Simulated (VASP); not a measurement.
# Al (Im-3m) in VASP: relaxation of cell and atoms with PBEsol

Aim: the relaxation of cell and atoms of Al with PBEsol.

All numbers are computed with VASP 6.6.1; they aren't measurements. Logs are shortened: lines on timing, memory, paths and dates and some standing lists are left out, and cuts for length are marked.

## 1. The cell of the first run

The structure is cubic, space group Im-3m (No. 229). Conventional cell: a = 3.214 Å, b = 3.214 Å, c = 3.214 Å, α = 90.00°, β = 90.00°, γ = 90.00°. Within 3.7 Å of Al (site symmetry m-3m) lie 14 Al at 2.78 to 3.21 Å.

This isn't the form of Al at room conditions, which is fcc.

## 2. Relaxation of cell and atoms, PBEsol

INCAR

```
ALGO = Normal
EDIFF = 1E-6
EDIFFG = -0.01
ENCUT = 600
GGA = PS
IBRION = 2
ISIF = 3
ISMEAR = 0
LASPH = T
LCHARG = F
LREAL = F
LWAVE = F
NELM = 60
NSW = 80
PREC = Accurate
SIGMA = 0.1
```

KPOINTS

```
k-points
0
Gamma
  18 18 18
```

POSCAR

```
Al
1.0
   -1.6071294750      1.6071294750      1.6071294750
    1.6071294750     -1.6071294750      1.6071294750
    1.6071294750      1.6071294750     -1.6071294750
Al
1
Direct
    0.0000000000      0.0000000000      0.0000000000
```

Potentials or basis: VASP PAW PBE potentials, release 64 (Al).

Command:

```console
> cat potpaw_PBE.64/Al/POTCAR > POTCAR
> mpirun -np 1 vasp_std > vasp.out
```

OUTCAR:

```text
EDIFF = 1E-6
   EDIFFG = -0.01
   ENCUT = 600
   GGA = PS
   IBRION = 2
   ISIF = 3
   ISMEAR = 0
   LASPH = T
   LREAL = F
   NELM = 60
   NSW = 80
   PREC = Accurate

 ion  position               nearest neighbor table
   1  0.000  0.000  0.000-

  LATTYP: Found a body centered cubic cell.
 ALAT       =     3.2142589500

  Lattice vectors:

 A1 = (  -1.6071294750,   1.6071294750,   1.6071294750)
 A2 = (   1.6071294750,  -1.6071294750,   1.6071294750)
 A3 = (   1.6071294750,   1.6071294750,  -1.6071294750)

Analysis of symmetry for initial positions (statically):
=====================================================================
 Subroutine PRICEL returns:
 Original cell was already a primitive cell.

 Routine SETGRP: Setting up the symmetry group for a
 body centered cubic supercell.

 Subroutine GETGRP returns: Found 48 space group operations
 (whereof 48 operations were pure point group operations)
 out of a pool of 48 trial point group operations.

The static configuration has the point symmetry O_h .

Analysis of symmetry for dynamics (positions and initial velocities):
=====================================================================
 Subroutine PRICEL returns:
 Original cell was already a primitive cell.

 Routine SETGRP: Setting up the symmetry group for a
 body centered cubic supercell.

 Subroutine GETGRP returns: Found 48 space group operations
 (whereof 48 operations were pure point group operations)
 out of a pool of 48 trial point group operations.

The dynamic configuration has the point symmetry O_h .

 Subroutine INISYM returns: Found 48 space group operations
 (whereof 48 operations are pure point group operations),
 and found     1 'primitive' translations

----------------------------------------------------------------------------------------

                                     Primitive cell

  volume of cell :      16.6040

  direct lattice vectors                    reciprocal lattice vectors
    -1.607129475  1.607129475  1.607129475     0.000000000  0.311113702  0.311113702
     1.607129475 -1.607129475  1.607129475     0.311113702  0.000000000  0.311113702
     1.607129475  1.607129475 -1.607129475     0.311113702  0.311113702  0.000000000

  length of vectors
     2.783629905  2.783629905  2.783629905     0.439981216  0.439981216  0.439981216

[... 77 lines left out ...]
   NELM   =     60;   NELMIN=  2; NELMDL= -5     # of ELM steps
   EDIFF  = 0.1E-05   stopping-criterion for ELM
   LREAL  =      F    real-space projection
   EDIFFG = -.1E-01   stopping-criterion for IOM
   NSW    =     80    number of steps for IOM
   IBRION =      2    ionic relax: 0-MD 1-quasi-New 2-CG
   NFREE  =      1    steps in history (QN), initial steepest desc. (CG)
   ISIF   =      3    stress and relaxation
   ISYM   =      2    0-nonsym 1-usesym 2-fastsym
   POTIM  = 0.5000    time-step for ionic-motion
   TEBEG  =    0.0;   TEEND  =   0.0 temperature during run
   PSTRESS=    0.0 pullay stress
   NELECT =       3.0000    total number of electrons
   NUPDOWN=      -1.0000    fix difference up-down
   EMIN   =  10.00;   EMAX   =-10.00  energy-range for DOS
   EFERMI =   0.00;   METHOD = LEGACY
   ISMEAR =     0;   SIGMA  =   0.10  broadening in eV -4-tet -1-fermi 0-gaus
   EFERMI_NEDOS =   21; number of points for ismear=-14 and -15
   IALGO  =     38    algorithm
   IMIX   =      4    mixing-type and parameters
     AMIX     =   0.40;   BMIX     =  1.00
     AMIX_MAG =   1.60;   BMIX_MAG =  1.00
  volume/ion in A,a.u.               =      16.60       112.05
  Fermi-wavevector in a.u.,A,eV,Ry     =   0.925503  1.748947 11.654143  0.856555
  Thomas-Fermi vector in A             =   2.051364
   LORBIT       =      0    0 simple, 1 ext, 2 COOP (PROOUT), +10 PAW based schemes
   GGA     = PS    functional components
   LHFCALC =     F    Hartree Fock is set to
   AEXX    =    0.0000 exact exchange contribution
   IVDW    =     0    specifies the selected vdW correction
   LEPSILON=     F    determine dielectric tensor
   LRPA    =     F    only Hartree local field effects (RPA)
 conjugate gradient relaxation of ions
 non-spin polarized calculation
 Gauss-broadening in eV      SIGMA  =   0.10
  energy-cutoff  :      600.00
  volume of cell :       16.60
 maximum number of plane-waves:       586
 NGX is ok and might be reduce to    24
   NGX = 11   NGY = 11   NGZ = 11

 number of electron       3.0000000 magnetization

 Free energy of the ion-electron system (eV)
  ---------------------------------------------------
  ext. energy  EPLUGINS =         0.00000000
  ---------------------------------------------------
  free energy    TOTEN  =        -3.99643392 eV

  energy without entropy =       -3.99473778  energy(sigma->0) =       -3.99558585

 E-fermi :   7.8947     XC(G=0): -10.2377

 val. band max:        7.8516997257   @ k =  -0.3889  -0.4444   0.2222
 cond. band min:       7.8975172051   @ k =   0.2778   0.1667   0.0556
 fundamental gap:      0.0458174794
 Fermi energy:         7.8946994821

 k-point     1 :       0.0000    0.0000    0.0000
  band No.  band energies     occupation
      1      -3.1972      2.00000
      2      21.0899      0.00000
      3      21.0899      0.00000
      4      21.0899      0.00000
      5      22.4726      0.00000
[... 177 lines left out ...]
 k-point    24 :       0.3889    0.1111    0.0000
  band No.  band energies     occupation
      1       2.6057      2.00000
      2       5.6793      2.00000
      3      12.9941      0.00000
      4      15.8694      0.00000
      5      19.3020      0.00000

 [... further k-points ...]

------------------------ aborting loop because EDIFF is reached ----------------------------------------

  FORCE on cell =-STRESS in cart. coord.  units (eV):
  Direction    XX          YY          ZZ          XY          YZ          ZX
  --------------------------------------------------------------------------------------
  -------------------------------------------------------------------------------------
  Total        0.0008628      0.0008628      0.0008628      0.0000000      0.0000000      0.0000000
  in kB        0.0832512      0.0832512      0.0832512      0.0000000      0.0000000      0.0000000
  external PRESSURE =       0.0832512 kB  Pullay stress =       0.0000000 kB

 VOLUME and BASIS-vectors are now :
 -----------------------------------------------------------------------------
  energy-cutoff  :      600.00
  volume of cell :       16.60
      direct lattice vectors                 reciprocal lattice vectors
    -1.607129475  1.607129475  1.607129475     0.000000000  0.311113702  0.311113702
     1.607129475 -1.607129475  1.607129475     0.311113702  0.000000000  0.311113702
     1.607129475  1.607129475 -1.607129475     0.311113702  0.311113702  0.000000000

 POSITION                                       TOTAL-FORCE (eV/Angst)
 -----------------------------------------------------------------------------------
      0.00000      0.00000      0.00000        -0.000000      0.000000     -0.000000
 -----------------------------------------------------------------------------------
    total drift:                                0.000000      0.000000      0.000000

  FREE ENERGIE OF THE ION-ELECTRON SYSTEM (eV)
  ---------------------------------------------------
  free  energy   TOTEN  =        -3.9964339193 eV

  energy  without entropy=       -3.9947377819  energy(sigma->0) =       -3.99558585

 reached required accuracy - stopping structural energy minimisation
```

CONTCAR:

```text
Al
   1.00000000000000
    -1.6071294750000000    1.6071294750000000    1.6071294750000000
     1.6071294750000000   -1.6071294750000000    1.6071294750000000
     1.6071294750000000    1.6071294750000000   -1.6071294750000000
  Al
     1
Direct
     0.0000000000000000    0.0000000000000000    0.0000000000000000

  0.00000000E+00  0.00000000E+00  0.00000000E+00
```

Run time: 18 s. Hardware: 1 thread of Intel Xeon 8259CL, shared host; peak memory 0.14 GiB.

What came out:

* Free energy: -3.9964 eV
* Pressure after relaxing: 0.0 GPa
* Band gap on the k mesh: zero (an odd number of electrons rules out a gap without spin polarisation)

Final structure:
```
CELL_PARAMETERS angstrom
-1.60713 1.60713 1.60713
1.60713 -1.60713 1.60713
1.60713 1.60713 -1.60713
ATOMIC_POSITIONS crystal
Al 0.00000 0.00000 0.00000
```

Levels at points of the mesh, in eV from the Fermi level:
| k point | band 1 | band 2 | band 3 | band 4 |
| --- | --- | --- | --- | --- |
| (0.00, 0.00, 0.00) | -11.09 | 13.20 | 13.20 | 13.20 |
| (0.50, 0.00, 0.00) | -4.30 | -3.86 | 8.10 | 8.23 |
| (0.50, 0.50, 0.50) | 1.85 | 1.85 | 1.85 | 2.97 |

Caveat: the relaxation stopped at its first step, so nothing moved; the PAW data sets were made with another functional, which shifts forces and pressure a little.
